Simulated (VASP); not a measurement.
Wanted: the native input for a VASP 6.6.1 run.

| Quantity | Value |
| --- | --- |
| Task | single point |
| Functional | PBE |
| Potentials or basis | VASP PAW PBE potentials, release 64 (Ta_pv) |
| Cutoff | 520 eV |
| k mesh | 13 × 13 × 13 |
| Occupations | fermi-dirac, width 0.03 eV |
| Spin | no spin polarisation |
| Dipole correction | no |
| Further INCAR settings | ALGO = Normal; EDIFF = 1e-06; NBANDS = 12 |

The structure of Ta lies in POSCAR:

```
Ta
1.0
    2.7775694020      0.0000000000      0.0000000000
    0.0000000000      2.7775694020      0.0000000000
    0.0000000000      0.0000000000      2.7775694020
Ta
1
Direct
    0.0000000000      0.0000000000      0.0000000000
```

This cell differs from its parent crystal: volume scaled by 1.04.

These files were run (other wordings do the same):

INCAR

```
SYSTEM = Ta
ALGO = Normal
EDIFF = 1E-6
ENCUT = 520
GGA = PE
ISIF = 2
ISMEAR = -1
LASPH = .TRUE.
LCHARG = .FALSE.
LREAL = .FALSE.
LWAVE = .FALSE.
NBANDS = 12
NELM = 60
PREC = Accurate
SIGMA = 0.03
```

KPOINTS

```
k-points
0
G
  13 13 13
  0 0 0
```

Potentials or basis: VASP PAW PBE potentials, release 64 (Ta_pv).

The run is started by

```sh
$ cat potpaw_PBE.64/Ta_pv/POTCAR > POTCAR
$ mpirun -np 1 vasp_std > vasp.out
```

It gave:

| Property | Result |
| --- | --- |
| Pressure | -5.2 GPa |

Wall time 21 s on 1 thread of AMD EPYC 7R13, on a shared host, peak memory 0.15 GiB.
